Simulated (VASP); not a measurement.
# Fe2O3 (a cell with a defect) in VASP: single point with r2SCAN+U

Aim: the single point of Fe2O3 (a cell with a defect) with r2SCAN+U.

All numbers are computed with VASP 6.6.1; they aren't measurements. Logs are shortened: lines on timing, memory, paths and dates and some standing lists are left out, and cuts for length are marked.

### Step 1. The cell of the first run

The cell holds a defect, 5 atoms: a = 3.007 Å, b = 3.040 Å, c = 7.917 Å, α = 91.49°, β = 91.56°, γ = 118.98°.

### Step 2. Single point, r2SCAN+U, collinear spin, antiferromagnetic start

The input, POSCAR:

```
Fe2O3
1.0
    3.0070330000      0.0170870000     -0.0413690000
   -1.4887180000      2.6505730000     -0.0395360000
   -0.1056010000     -0.1775050000      7.9141690000
O Fe
3 2
Direct
    0.3313410000      0.6538070000      0.6692030000
    0.6671140000      0.3315580000      0.3345640000
    0.9869380000      0.0025670000      0.0076440000
    0.3242940000      0.6468570000      0.1717600000
    0.6435620000      0.3324900000      0.8372990000
```

The input, INCAR.step1:

```
SYSTEM = Fe2O3
PREC = Accurate
ENCUT = 580
ISMEAR = -1
SIGMA = 0.083
LREAL = .False.
LASPH = .True.
NELM = 200
ISPIN = 2
MAGMOM = 0 0 0 4 -4
LMAXMIX = 4
LDAU = .True.
LDAUTYPE = 2
LDAUL = -1 2
LDAUU = 0 5.32
LDAUJ = 0 0
NBANDS = 29
GGA = PE
ALGO = Normal
EDIFF = 1E-5
LWAVE = .True.
LCHARG = .False.
GGA_COMPAT = .False.
```

The input, INCAR.step2:

```
SYSTEM = Fe2O3
PREC = Accurate
ENCUT = 580
EDIFF = 1E-6
ISMEAR = -1
SIGMA = 0.083
LREAL = .False.
LASPH = .True.
NELM = 200
ALGO = Normal
ISIF = 2
LWAVE = .False.
LCHARG = .False.
ISPIN = 2
MAGMOM = 0 0 0 4 -4
LORBIT = 11
LMAXMIX = 4
LDAU = .True.
LDAUTYPE = 2
LDAUL = -1 2
LDAUU = 0 5.32
LDAUJ = 0 0
LDAUPRINT = 1
METAGGA = R2SCAN
LMIXTAU = .True.
NBANDS = 29
ISTART = 1
GGA_COMPAT = .False.
```

The input, KPOINTS:

```
Automatic mesh
0
Gamma
  7 7 3
  0 0 0.5
```

Potentials or basis: VASP PAW PBE potentials, release 64 (O, Fe).

On the command line:

```bash
cat potpaw_PBE.64/O/POTCAR potpaw_PBE.64/Fe/POTCAR > POTCAR
cp INCAR.step1 INCAR
mpirun -np 1 vasp_std > vasp.out
cp INCAR.step2 INCAR
mpirun -np 1 vasp_std > vasp.out
```

OUTCAR:

```text
SYSTEM = Fe2O3
   PREC = Accurate
   ENCUT = 580
   EDIFF = 1E-6
   ISMEAR = -1
   LREAL = .False.
   LASPH = .True.
   NELM = 200
   ISIF = 2
   ISPIN = 2
   LORBIT = 11
   METAGGA = R2SCAN
   ISTART = 1

 ion  position               nearest neighbor table
   1  0.331  0.654  0.669-   5 2.12   5 2.20   5 2.29
   2  0.667  0.332  0.335-   4 2.14   4 2.18   4 2.20
   3  0.987  0.003  0.008-   4 2.10   5 2.19   5 2.21   4 2.23   4 2.23   5 2.24
   4  0.324  0.647  0.172-   3 2.10   2 2.14   2 2.18   2 2.20   3 2.23   3 2.23   5 3.12
   5  0.644  0.332  0.837-   1 2.12   3 2.19   1 2.20   3 2.21   3 2.24   1 2.29   4 3.12

  LATTYP: Found a triclinic cell.
 ALAT       =     3.0073660939
 B/A-ratio  =     1.0109487566
 C/A-ratio  =     3.0931944717
 COS(alpha) =     0.0085633961
 COS(beta)  =     0.4650771039
 COS(gamma) =     0.4844761502

  Lattice vectors:

 A1 = (  -3.0070330000,  -0.0170870000,   0.0413690000)
 A2 = (  -1.4887180000,   2.6505730000,  -0.0395360000)
 A3 = (  -4.4197470000,  -2.5072420000,  -7.7918950000)

Analysis of symmetry for initial positions (statically):
=====================================================================
 Subroutine PRICEL returns:
 Original cell was already a primitive cell.

 Routine SETGRP: Setting up the symmetry group for a
 triclinic supercell.

 Subroutine GETGRP returns: Found  1 space group operations
 (whereof  1 operations were pure point group operations)
 out of a pool of  2 trial point group operations.

The static configuration has the point symmetry C_1 .

Analysis of symmetry for dynamics (positions and initial velocities):
=====================================================================
 Subroutine PRICEL returns:
 Original cell was already a primitive cell.

 Routine SETGRP: Setting up the symmetry group for a
 triclinic supercell.

 Subroutine GETGRP returns: Found  1 space group operations
 (whereof  1 operations were pure point group operations)
 out of a pool of  2 trial point group operations.

[... 221 lines left out ...]
  o =  0.3233  v =  0.2284 -0.7131 -0.0117 -0.1492  0.6457  0.0000  0.0000  0.0000  0.0000  0.0000      0.0000  0.0000  0.0000  0.0000  0.0000  0.0000  0.0000  0.0000  0.0000  0.0000
  o =  0.3577  v = -0.5997 -0.2674  0.0870  0.7437  0.0903  0.0000  0.0000  0.0000  0.0000  0.0000      0.0000  0.0000  0.0000  0.0000  0.0000  0.0000  0.0000  0.0000  0.0000  0.0000
  o =  0.9749  v =  0.0000  0.0000  0.0000  0.0000  0.0000  0.6510 -0.2076 -0.4943  0.4413 -0.3067      0.0000  0.0000  0.0000  0.0000  0.0000  0.0000  0.0000  0.0000  0.0000  0.0000
  o =  0.9762  v =  0.0000  0.0000  0.0000  0.0000  0.0000  0.0553  0.4643 -0.5178  0.0534  0.7144      0.0000  0.0000  0.0000  0.0000  0.0000  0.0000  0.0000  0.0000  0.0000  0.0000
  o =  0.9777  v =  0.0000  0.0000  0.0000  0.0000  0.0000  0.5005  0.2315  0.6977  0.3536  0.2900      0.0000  0.0000  0.0000  0.0000  0.0000  0.0000  0.0000  0.0000  0.0000  0.0000
  o =  1.0120  v =  0.0000  0.0000  0.0000  0.0000  0.0000  0.4696 -0.4759  0.0178 -0.6635  0.3354      0.0000  0.0000  0.0000  0.0000  0.0000  0.0000  0.0000  0.0000  0.0000  0.0000
  o =  1.0232  v =  0.0000  0.0000  0.0000  0.0000  0.0000 -0.3196 -0.6792  0.0224  0.4870  0.4460      0.0000  0.0000  0.0000  0.0000  0.0000  0.0000  0.0000  0.0000  0.0000  0.0000

 number of electron      34.0000005 magnetization       0.0000006

 Free energy of the ion-electron system (eV)
  ---------------------------------------------------
  ext. energy  EPLUGINS =         0.00000000
  ---------------------------------------------------
  free energy    TOTEN  =       -46.98453878 eV

  energy without entropy =      -46.98453575  energy(sigma->0) =      -46.98453727

 E-fermi :   2.0778     XC(G=0): -10.8984

 val. band max:        1.1347904159   @ k =   0.0000  -0.0000   0.5000
 cond. band min:       3.0726093529   @ k =   0.2857   0.4286   0.5000
 fundamental gap:      1.9378189370
 Fermi energy:         2.0778207432

 spin component 1

 k-point     1 :       0.0000   -0.0000    0.1667
  band No.  band energies     occupation
      1     -19.6175      1.00000
      2     -16.4345      1.00000
      3     -15.1980      1.00000
      4      -7.4154      1.00000
      5      -7.2669      1.00000
      6      -7.0770      1.00000
[... 1529 lines left out ...]
     28      13.6200      0.00000
     29      15.0871      0.00000

 [... further k-points ...]
[... 5 lines left out ...]
  --------------------------------------------------------------------------------------
  -------------------------------------------------------------------------------------
  Total       -4.6257190     -6.5159683    -13.3318061      0.1303990      0.6944301      0.0693625
  in kB     -117.1983833   -165.0902176   -337.7780045      3.3038232     17.5942566      1.7573860
  external PRESSURE =    -206.6888685 kB  Pullay stress =       0.0000000 kB

 VOLUME and BASIS-vectors are now :
 -----------------------------------------------------------------------------
  energy-cutoff  :      580.00
  volume of cell :       63.24
      direct lattice vectors                 reciprocal lattice vectors
     3.007033000  0.017087000 -0.041369000     0.331613015  0.186381766  0.008605118
    -1.488718000  2.650573000 -0.039536000    -0.002022346  0.376266521  0.008412207
    -0.105601000 -0.177505000  7.914169000     0.001723307  0.002853932  0.126442659

 POSITION                                       TOTAL-FORCE (eV/Angst)
 -----------------------------------------------------------------------------------
     -0.04765      1.61984      5.25663         0.003861      0.025727      5.108235
      1.47711      0.83083      2.60709        -0.066803      0.035943     -4.974852
      2.96313      0.02231      0.01957         0.055551     -0.122591     -0.382852
     -0.00596      1.68959      1.32035         0.065508      0.213793      5.235318
      1.35181      0.74366      6.58676        -0.058118     -0.152872     -4.985848
 -----------------------------------------------------------------------------------
    total drift:                                0.001134      0.001174     -0.002911

  FREE ENERGIE OF THE ION-ELECTRON SYSTEM (eV)
  ---------------------------------------------------
  free  energy   TOTEN  =       -46.9845387826 eV

  energy  without entropy=      -46.9845357548  energy(sigma->0) =      -46.98453727

 total charge

# of ion       s       p       d       tot
------------------------------------------
    1        1.594   3.217   0.000   4.812
    2        1.591   3.239   0.000   4.831
    3        1.562   3.474   0.000   5.036
    4        0.331   0.398   5.764   6.494
    5        0.324   0.377   5.768   6.469
--------------------------------------------------
tot          5.402  10.706  11.532  27.641

 magnetization (x)

# of ion       s       p       d       tot
------------------------------------------
    1       -0.011  -0.604   0.000  -0.615
    2        0.011   0.569   0.000   0.580
    3        0.001   0.002   0.000   0.002
    4        0.014   0.010   4.167   4.191
    5       -0.012  -0.006  -4.138  -4.156
--------------------------------------------------
tot          0.003  -0.030   0.029   0.002
```

It took 8.3 min on 1 thread of Intel Xeon 6975P-C (Granite Rapids), shared host; peak memory 0.38 GiB.

What came out:

```
Free energy                                           : -46.9845 eV
Pressure                                              : -20.7 GPa
Largest force                                         : 5.240 eV/Å
Band gap on the k mesh                                : 1.94 eV
Net moment                                            : 0.00 μB per cell
Site moments                                          : O -0.61, +0.58, +0.00; Fe +4.19, -4.16 μB
Valence electrons inside the program's atomic spheres : O 4.81, 4.83, 5.04; Fe 6.49, 6.47
```

Forces on the atoms (eV/Å):
```
O    0.004  0.026  5.108
O   -0.067  0.036 -4.975
O    0.056 -0.123 -0.383
Fe   0.066  0.214  5.235
Fe  -0.058 -0.153 -4.986
```

Levels at points of the mesh, in eV from the valence-band top:
Spin up:
| k point | band 14 | band 15 | band 16 | band 17 | band 18 | band 19 | band 20 | band 21 |
| --- | --- | --- | --- | --- | --- | --- | --- | --- |
| (0.00, 0.00, 0.50) | -0.42 | -0.23 | -0.01 | 0.00 | 2.53 | 2.62 | 2.74 | 3.01 |
Spin down:
```
           k point  band 14  band 15  band 16  band 17  band 18  band 19  band 20  band 21
(0.00, 0.00, 0.50)    -0.34    -0.30    -0.13    -0.10     2.62     2.72     2.87     3.18
```

Eigenvalues of the final occupation matrices:
```tsv
site	spin	trace	eigenvalues
site 4 d	1	4.98	0.98 0.98 0.98 1.02 1.03
site 4 d	2	0.81	0.05 0.05 0.05 0.32 0.34
site 5 d	1	0.82	0.04 0.05 0.05 0.32 0.36
site 5 d	2	4.96	0.97 0.98 0.98 1.01 1.02
```

Caveat: the PAW data sets were made with another functional, which shifts forces and pressure a little. The state reached can hang on the start; a lower one may exist.
